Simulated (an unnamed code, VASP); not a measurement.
## SbPt in VASP and in the unnamed code

```
Sb Pt
1.0
     3.93874    0.00000    0.00000
    -1.96937    3.41105    0.00000
     0.00000    0.00000    5.54691
Sb Pt
2 2
Direct
  0.33333 0.66667 0.25000
  0.66667 0.33333 0.75000
  0.00000 0.00000 0.00000
  0.00000 0.00000 0.50000
```

Alike in both runs: task single point; functional PBEsol; k mesh 12 × 12 × 8; occupations gaussian, width 0.1 eV; no spin polarisation.

```csv
,VASP,unnamed code
version,VASP 6.6.1,unnamed code
potentials or method,"VASP PAW PBE potentials, release 64 (Sb, Pt)","scalar-relativistic, plane waves, PAW"
plane-wave cutoff (eV),520,420
valence electrons in the cell,30,66
```

The unnamed code gave:

| Item | Value |
| --- | --- |
| gap on the k mesh at the Fermi level (eV) | none |
| pressure (GPa) | 17.6 |
| traceless stress, the component that is largest in VASP (GPa) | -4.19 |

Q: Estimate VASP's values.

A: gap on the k mesh at the Fermi level (eV): none; pressure (GPa): 17.5; traceless stress, the component that is largest in VASP (GPa): -4.25.

VASP's potentials were made for PBE, not for PBEsol. A gap of «none» marks a metal or a gap that the smearing closes. The functional is the same, so the differences come from potentials, cutoffs and numerics. VASP's potentials hold 30 valence electrons a cell and the unnamed code's 66, so a difference there can come from the potentials and not from the codes.

Spin-orbit coupling is off throughout.
